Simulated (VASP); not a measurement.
# ZrTi2B3 in VASP: notebook

ZrTi2B3 is run at these levels: PBE; tasks: single point, relaxation of cell and atoms.

All numbers are computed with VASP 6.6.1; they aren't measurements. Logs are shortened: lines on timing, memory, paths and dates and some standing lists are left out, and cuts for length are marked.

## Step 1: The cell of the first run

The typed cell holds 6 atoms: a = 5.043 Å, b = 5.043 Å, c = 3.431 Å, α = 89.97°, β = 89.97°, γ = 120.00°.

The cell was generated, and may not be a known phase.

## Step 2: Single point, PBE

File INCAR:

```
SYSTEM = ZrTi2B3
PREC = Accurate
ENCUT = 500
EDIFF = 1E-6
ISMEAR = 0
SIGMA = 0.2
LREAL = .False.
LASPH = .True.
NELM = 120
ALGO = Normal
ISIF = 2
LWAVE = .False.
LCHARG = .False.
GGA = PE
NBANDS = 32
GGA_COMPAT = .False.
```

File KPOINTS:

```
Automatic mesh
0
Gamma
  4 4 6
  0 0 0
```

File POSCAR:

```
ZrTi2B3
1.0
    2.5215095048     -4.3674409910      0.0255082076
    2.5215095048      4.3674409910      0.0255082076
   -0.0313045722      0.0000000000      3.4308763942
Zr Ti B
1 2 3
Direct
    0.0000000000      0.0000000000      0.0000000000
    0.6666732694      0.3333267306      0.0000000000
    0.3333267306      0.6666732694      0.0000000000
    0.0000000000      0.5000000000      0.5000000000
    0.5000000000      0.0000000000      0.5000000000
    0.5000000000      0.5000000000      0.5000000000
```

Potentials or basis: VASP PAW PBE potentials, release 64 (Zr_sv, Ti_sv, B).

The run is started by

```console
$ cat potpaw_PBE.64/Zr_sv/POTCAR potpaw_PBE.64/Ti_sv/POTCAR potpaw_PBE.64/B/POTCAR > POTCAR
$ mpirun -np 1 vasp_std > vasp.out
```

OUTCAR:

```text
SYSTEM = ZrTi2B3
   PREC = Accurate
   ENCUT = 500
   EDIFF = 1E-6
   ISMEAR = 0
   LREAL = .False.
   LASPH = .True.
   NELM = 120
   ISIF = 2
   GGA = PE

 ion  position               nearest neighbor table
   1  0.000  0.000  0.000-   2 2.91   3 2.91   2 2.91   3 2.91   2 2.91   3 2.91
   2  0.667  0.333  0.000-   5 2.25   4 2.25   6 2.25   6 2.25   5 2.25   4 2.25   1 2.91   3 2.91
                             3 2.91   1 2.91   1 2.91   3 2.91
   3  0.333  0.667  0.000-   4 2.25   5 2.25   6 2.25   6 2.25   5 2.25   4 2.25   1 2.91   2 2.91
                             2 2.91   1 2.91   1 2.91   2 2.91
   4  0.000  0.500  0.500-   2 2.25   3 2.25   2 2.25   3 2.25
   5  0.500  0.000  0.500-   3 2.25   2 2.25   2 2.25   3 2.25
   6  0.500  0.500  0.500-   2 2.25   3 2.25   2 2.25   3 2.25

  LATTYP: Found a base centered monoclinic cell.
 ALAT       =     5.0432770503
 B/A-ratio  =     1.7319853530
 C/A-ratio  =     0.6803154326
 COS(beta)  =    -0.0009917868

  Lattice vectors:

 A1 = (  -2.5215095048,   4.3674409910,  -0.0255082076)
 A2 = (  -2.5215095048,  -4.3674409910,  -0.0255082076)
 A3 = (  -0.0313045722,   0.0000000000,   3.4308763942)

Analysis of symmetry for initial positions (statically):
=====================================================================
 Subroutine PRICEL returns:
 Original cell was already a primitive cell.

 Routine SETGRP: Setting up the symmetry group for a
 base centered monoclinic supercell.

 Subroutine GETGRP returns: Found  4 space group operations
 (whereof  4 operations were pure point group operations)
 out of a pool of  4 trial point group operations.

The static configuration has the point symmetry C_2h.

Analysis of symmetry for dynamics (positions and initial velocities):
=====================================================================
 Subroutine PRICEL returns:
 Original cell was already a primitive cell.

 Routine SETGRP: Setting up the symmetry group for a
 base centered monoclinic supercell.

 Subroutine GETGRP returns: Found  4 space group operations
 (whereof  4 operations were pure point group operations)
 out of a pool of  4 trial point group operations.

The dynamic configuration has the point symmetry C_2h.

 Subroutine INISYM returns: Found  4 space group operations
 (whereof  4 operations are pure point group operations),
 and found     1 'primitive' translations

----------------------------------------------------------------------------------------

                                     Primitive cell

  volume of cell :      75.5723

  direct lattice vectors                    reciprocal lattice vectors
     2.521509505 -4.367440991  0.025508208     0.198275617 -0.114483516  0.001809139
     2.521509505  4.367440991  0.025508208     0.198275617  0.114483516  0.001809139
    -0.031304572  0.000000000  3.430876394    -0.002948317  0.000000000  0.291443815

  length of vectors
     5.043134111  5.043134111  3.431019208     0.228960627  0.228960627  0.291458727

  position of ions in fractional coordinates (direct lattice)
     0.000000000  0.000000000  0.000000000
     0.666673269  0.333326731  1.000000000
     0.333326731  0.666673269  1.000000000
     1.000000000  0.500000000  0.500000000
     0.500000000  1.000000000  0.500000000
     0.500000000  0.500000000  0.500000000

  ion indices of the primitive-cell ions
   primitive index   ion index
                 1           1
                 2           2
                 3           3
                 4           4
                 5           5
                 6           6

----------------------------------------------------------------------------------------

 KPOINTS: Automatic mesh

Automatic generation of k-mesh.
 Grid dimensions read from file:
 generate k-points for:    4    4    6

 Generating k-lattice:

  Cartesian coordinates                     Fractional coordinates (reciprocal lattice)
     0.049568904 -0.028620879  0.000452285     0.250000000 -0.000000000  0.000000000
     0.049568904  0.028620879  0.000452285    -0.000000000  0.250000000  0.000000000
    -0.000491386  0.000000000  0.048573969    -0.000000000 -0.000000000  0.166666667

  Length of vectors
     0.057240157  0.057240157  0.048576455

  Shift w.r.t. Gamma in fractional coordinates (k-lattice)
     0.000000000  0.000000000  0.000000000

 Subroutine IBZKPT returns following result:
 ===========================================

 Found     34 irreducible k-points:

 Following reciprocal coordinates:
            Coordinates               Weight
  0.000000  0.000000  0.000000      1.000000
  0.250000 -0.000000  0.000000      4.000000
  0.500000 -0.000000  0.000000      2.000000
  0.250000  0.250000  0.000000      2.000000
  0.500000  0.250000  0.000000      4.000000
 -0.250000  0.250000  0.000000      2.000000
[... 16 lines left out ...]
  0.500000  0.250000  0.333333      4.000000
 -0.250000  0.250000  0.333333      4.000000
 [... further k-points ...]
   k-points           NKPTS =     34   k-points in BZ     NKDIM =     34   number of bands    NBANDS=     32
   number of dos      NEDOS =    301   number of ions     NIONS =      6
   total plane-waves  NPLWV =  44800
   dimension x,y,z NGX =    40 NGY =   40 NGZ =   28
   dimension x,y,z NGXF=    80 NGYF=   80 NGZF=   56
   ions per type =               1   2   3
   NGX,Y,Z   is equivalent  to a cutoff of  13.19, 13.19, 13.57 a.u.
   NGXF,Y,Z  is equivalent  to a cutoff of  26.37, 26.37, 27.13 a.u.
 SYSTEM =  ZrTi2B3
   PREC   = accura    normal or accurate (medium, high low for compatibility)
   ISTART =      0    job   : 0-new  1-cont  2-samecut
   ICHARG =      2    charge: 1-file 2-atom 10-const
   ISPIN  =      1    spin polarized calculation?
   LNONCOLLINEAR =      F non collinear calculations
   LSORBIT =      F    spin-orbit coupling
   LASPH  =      T    aspherical Exc in radial PAW
   ENCUT  =  500.0 eV  36.75 Ry    6.06 a.u.   9.19  9.19  6.26*2*pi/ulx,y,z
   NELM   =    120;   NELMIN=  2; NELMDL= -5     # of ELM steps
   EDIFF  = 0.1E-05   stopping-criterion for ELM
   LREAL  =      F    real-space projection
   EDIFFG = 0.1E-04   stopping-criterion for IOM
   NSW    =      0    number of steps for IOM
   IBRION =     -1    ionic relax: 0-MD 1-quasi-New 2-CG
   NFREE  =      0    steps in history (QN), initial steepest desc. (CG)
   ISIF   =      2    stress and relaxation
   ISYM   =      2    0-nonsym 1-usesym 2-fastsym
   POTIM  = 0.5000    time-step for ionic-motion
   TEBEG  =    0.0;   TEEND  =   0.0 temperature during run
   PSTRESS=    0.0 pullay stress
   NELECT =      45.0000    total number of electrons
   NUPDOWN=      -1.0000    fix difference up-down
   EMIN   =  10.00;   EMAX   =-10.00  energy-range for DOS
   EFERMI =   0.00;   METHOD = LEGACY
   ISMEAR =     0;   SIGMA  =   0.20  broadening in eV -4-tet -1-fermi 0-gaus
   EFERMI_NEDOS =   21; number of points for ismear=-14 and -15
   IALGO  =     38    algorithm
   IMIX   =      4    mixing-type and parameters
     AMIX     =   0.40;   BMIX     =  1.00
     AMIX_MAG =   1.60;   BMIX_MAG =  1.00
  volume/ion in A,a.u.               =      12.60        85.00
  Fermi-wavevector in a.u.,A,eV,Ry     =   1.377288  2.602697 25.809190  1.896922
  Thomas-Fermi vector in A             =   2.502455
   LORBIT       =      0    0 simple, 1 ext, 2 COOP (PROOUT), +10 PAW based schemes
   GGA     = PE    functional components
   LHFCALC =     F    Hartree Fock is set to
   AEXX    =    0.0000 exact exchange contribution
   IVDW    =     0    specifies the selected vdW correction
   LEPSILON=     F    determine dielectric tensor
   LRPA    =     F    only Hartree local field effects (RPA)
 non-spin polarized calculation
 Gauss-broadening in eV      SIGMA  =   0.20
  energy-cutoff  :      500.00
  volume of cell :       75.57
 maximum number of plane-waves:      1938
 NGX is ok and might be reduce to    40

 number of electron      44.9999999 magnetization

 Free energy of the ion-electron system (eV)
  ---------------------------------------------------
  ext. energy  EPLUGINS =         0.00000000
  ---------------------------------------------------
  free energy    TOTEN  =       -43.97868335 eV

  energy without entropy =      -43.89871700  energy(sigma->0) =      -43.93870017

 E-fermi :   8.2884     XC(G=0): -11.7770

 val. band max:        8.2299358400   @ k =   0.2500  -0.0000   0.3333
 cond. band min:       8.3205953025   @ k =  -0.0000  -0.0000   0.1667
 fundamental gap:      0.0906594626
 Fermi energy:         8.2884320005

 k-point     1 :       0.0000    0.0000    0.0000
  band No.  band energies     occupation
      1     -47.6526      2.00000
      2     -47.5869      2.00000
      3     -40.9606      2.00000
      4     -24.1029      2.00000
      5     -24.1029      2.00000
      6     -23.8990      2.00000
[... 24 lines left out ...]
     31      11.8244      0.00000
     32      11.9572      0.00000

 k-point     2 :       0.2500   -0.0000    0.0000
  band No.  band energies     occupation
      1     -47.6442      2.00000
      2     -47.5953      2.00000
      3     -40.9614      2.00000
      4     -24.1237      2.00000
      5     -24.0820      2.00000
      6     -23.8881      2.00000
[... 24 lines left out ...]
     31      11.6341      0.00000
     32      12.5130      0.00000

 k-point     3 :       0.5000   -0.0000    0.0000
  band No.  band energies     occupation
      1     -47.6305      2.00000
      2     -47.6088      2.00000
      3     -40.9622      2.00000
      4     -24.1421      2.00000
      5     -24.0368      2.00000
      6     -23.9106      2.00000
[... 24 lines left out ...]
     31      12.3009      0.00000
     32      13.3371      0.00000

 k-point     4 :       0.2500    0.2500    0.0000
  band No.  band energies     occupation
      1     -47.6306      2.00000
      2     -47.6088      2.00000
      3     -40.9622      2.00000
      4     -24.1330      2.00000
      5     -24.0365      2.00000
      6     -23.9266      2.00000
[... 654 lines left out ...]
     31      12.3497      0.00000
     32      12.5744      0.00000

 k-point    23 :       0.5000    0.2500    0.3333
  band No.  band energies     occupation
      1     -47.6256      2.00000
      2     -47.6037      2.00000
      3     -40.9477      2.00000
      4     -24.1245      2.00000
      5     -24.0280      2.00000
      6     -23.9527      2.00000
[... 24 lines left out ...]
     31      12.3515      0.00000
     32      12.5675      0.00000

 k-point    24 :      -0.2500    0.2500    0.3333
  band No.  band energies     occupation
      1     -47.6393      2.00000
      2     -47.5902      2.00000
      3     -40.9468      2.00000
      4     -24.1156      2.00000
      5     -24.0739      2.00000
      6     -23.9708      2.00000
[... 24 lines left out ...]
     31      12.9806      0.00000
     32      13.0867      0.00000

 [... further k-points ...]
[... 5 lines left out ...]
  --------------------------------------------------------------------------------------
  -------------------------------------------------------------------------------------
  Total       -0.0335036     -0.0342259      0.0994325      0.0000000      0.0000000     -0.0460745
  in kB       -0.7102948     -0.7256095      2.1080275      0.0000000      0.0000000     -0.9768062
  external PRESSURE =       0.2240411 kB  Pullay stress =       0.0000000 kB

 VOLUME and BASIS-vectors are now :
 -----------------------------------------------------------------------------
  energy-cutoff  :      500.00
  volume of cell :       75.57
      direct lattice vectors                 reciprocal lattice vectors
     2.521509505 -4.367440991  0.025508208     0.198275617 -0.114483516  0.001809139
     2.521509505  4.367440991  0.025508208     0.198275617  0.114483516  0.001809139
    -0.031304572  0.000000000  3.430876394    -0.002948317  0.000000000  0.291443815

 POSITION                                       TOTAL-FORCE (eV/Angst)
 -----------------------------------------------------------------------------------
      0.00000      0.00000      0.00000        -0.000000      0.000000      0.000000
      2.52151     -1.45587      0.02551         0.000000      0.000923     -0.000000
      2.52151      1.45587      0.02551        -0.000000     -0.000923      0.000000
      1.24510      2.18372      1.72819        -0.000000      0.000000      0.000000
      1.24510     -2.18372      1.72819        -0.000000      0.000000      0.000000
      2.50586      0.00000      1.74095        -0.000000      0.000000      0.000000
 -----------------------------------------------------------------------------------
    total drift:                               -0.000000     -0.000000      0.000000

  FREE ENERGIE OF THE ION-ELECTRON SYSTEM (eV)
  ---------------------------------------------------
  free  energy   TOTEN  =       -43.9786833462 eV

  energy  without entropy=      -43.8987170016  energy(sigma->0) =      -43.93870017
```

It took 76 s on 1 thread of Intel Xeon 8481C, shared host; peak memory 0.24 GiB.

What came out:

- Free energy: -43.9787 eV
- Pressure: 0.0 GPa
- Band gap on the k mesh: zero (an odd number of electrons rules out a gap without spin polarisation)

Caveat: an odd number of electrons without spin polarisation forces a metal; a magnetic or distorted state may lie lower.

## Step 3: Single point, PBE

This run uses another cell than the first one, of 15.37 Å³/atom.

File INCAR:

```
SYSTEM = ZrTi2B3
PREC     = Accurate       ! precision mode
ENCUT    = 500            ! plane-wave cutoff, eV
EDIFF    = 1E-6           ! SCF threshold, eV
ISMEAR   = 0              ! smearing method
SIGMA    = 0.2            ! smearing width, eV
LREAL    = .FALSE.        ! projectors in reciprocal space
LASPH    = .TRUE.         ! aspherical terms in the spheres
NELM     = 120            ! most SCF steps
ALGO     = Normal         ! electronic algorithm
ISIF     = 2              ! what is computed and relaxed
LWAVE    = .FALSE.        ! write WAVECAR
LCHARG   = .FALSE.        ! write CHGCAR
GGA      = PE             ! functional
NBANDS   = 32             ! bands
GGA_COMPAT= .FALSE.
```

File KPOINTS:

```
regular mesh
0
G
  4 4 5
  0 0 0
```

File POSCAR:

```
ZrTi2B3
1.0
    4.8096511566     -0.0000000028      0.0000000000
   -2.4048255759      4.1652800863      0.0000000000
    0.0000000000      0.0000000000      4.6042976753
Zr Ti B
1 2 3
Direct
    0.0000000000      0.0000000000      0.0000000000
    0.3333333333      0.6666666667      0.0000000000
    0.6666666667      0.3333333333      0.0000000000
    0.3333333333      0.6666666667      0.5000000000
    0.6666666667      0.3333333333      0.5000000000
    0.0000000000      0.0000000000      0.5000000000
```

Potentials or basis: VASP PAW PBE potentials, release 64 (Zr_sv, Ti_sv, B).

The run is started by

```console
$ cat potpaw_PBE.64/Zr_sv/POTCAR potpaw_PBE.64/Ti_sv/POTCAR potpaw_PBE.64/B/POTCAR > POTCAR
$ mpirun -np 1 vasp_std > vasp.out
```

Wall time 40 s (1 thread of Intel Xeon 8481C, shared host); peak memory 0.21 GiB.

It converged, with:

```
Free energy            : -35.4998 eV
Pressure               : -0.1 GPa
Band gap on the k mesh : zero (an odd number of electrons rules out a gap without spin polarisation)
```

Levels at points of the mesh, in eV from the Fermi level:
| k point | band 19 | band 20 | band 21 | band 22 | band 23 | band 24 | band 25 | band 26 | band 27 | band 28 |
| --- | --- | --- | --- | --- | --- | --- | --- | --- | --- | --- |
| (0.00, 0.00, 0.00) | -1.47 | -1.05 | -1.05 | 0.51 | 0.51 | 0.53 | 0.53 | 1.27 | 1.27 | 1.57 |
| (0.50, 0.00, 0.00) | -0.88 | -0.77 | -0.70 | -0.49 | -0.22 | -0.06 | 1.87 | 2.06 | 2.43 | 2.44 |

Caveat: the k points lie up to 0.38 Å⁻¹ apart, too coarse for converged energies and pressures of a metal; an odd number of electrons without spin polarisation forces a metal; a magnetic or distorted state may lie lower.

(Continued in part 2 of 2.)

The gap in the log of VASP goes by the Fermi energy; the results here count the filled bands.